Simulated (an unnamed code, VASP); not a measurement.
# One calculation of HfAl2N3, two programs

```
CELL_PARAMETERS angstrom
3.25106 0.00000 0.00000
-1.62553 2.81550 0.00000
0.00000 0.00000 16.00384
ATOMIC_POSITIONS crystal
Hf 0.66667 0.33333 0.50113
Hf 0.33333 0.66667 0.00113
Al 0.66667 0.33333 0.17303
Al 0.66667 0.33333 0.82572
Al 0.33333 0.66667 0.32572
Al 0.33333 0.66667 0.67303
N 0.66667 0.33333 0.29393
N 0.66667 0.33333 0.64006
N 0.66667 0.33333 0.94613
N 0.33333 0.66667 0.14006
N 0.33333 0.66667 0.44613
N 0.33333 0.66667 0.79393
```

Alike in both runs: functional PBE; k mesh 6 × 6 × 1; occupations gaussian, width 0.1 eV; no spin polarisation.

The unnamed code relaxed the structure, and its values are those at the end. VASP's run is a single point on that final structure, the one shown.

```csv
,VASP,unnamed code
version,VASP 6.6.1,unnamed code
potentials or method,"VASP PAW PBE potentials, release 64 (Hf_pv, Al, N)","scalar-relativistic, plane waves, PAW"
plane-wave cutoff (eV),520,420
valence electrons in the cell,62,94
```

|  | VASP | unnamed code | unnamed code less VASP |
| --- | --- | --- | --- |
| gap on the k mesh at the Fermi level (eV) | none | none | - |
| pressure (GPa) | -0.8 | -0.3 | +0.55 |
| rms of the force components (eV/Å) | 0.021 | 0.005 | -0.0156 |

A gap of «none» marks a metal or a gap that the smearing closes. The functional is the same, so the differences come from potentials, cutoffs and numerics. VASP's potentials hold 62 valence electrons a cell and the unnamed code's 94, so a difference there can come from the potentials and not from the codes.

The k mesh is coarse, so the values compare programs but aren't converged. Neither program's run includes spin-orbit coupling.

Time and hardware:

|  | unnamed code | VASP |
| --- | --- | --- |
| wall time | 88 s | not given |
| run on | 1 thread | 1 core |
| processor | Intel Xeon at 2.5 GHz (Skylake/Cascade Lake) | AMD EPYC 7R13 (Zen 3) |
| launch command | `dft run input.yaml --threads 1 --pin off --max-ram 2560MiB --backend cpu --events-out ev --progress --plain --runs-dir out` | `mpirun -np 1 vasp_std > vasp.out` |

Each time is that of a single run on a host shared with other jobs, which can slow it. The unnamed code's time covers its whole relaxation, of 7 steps. The unnamed code was a development build.
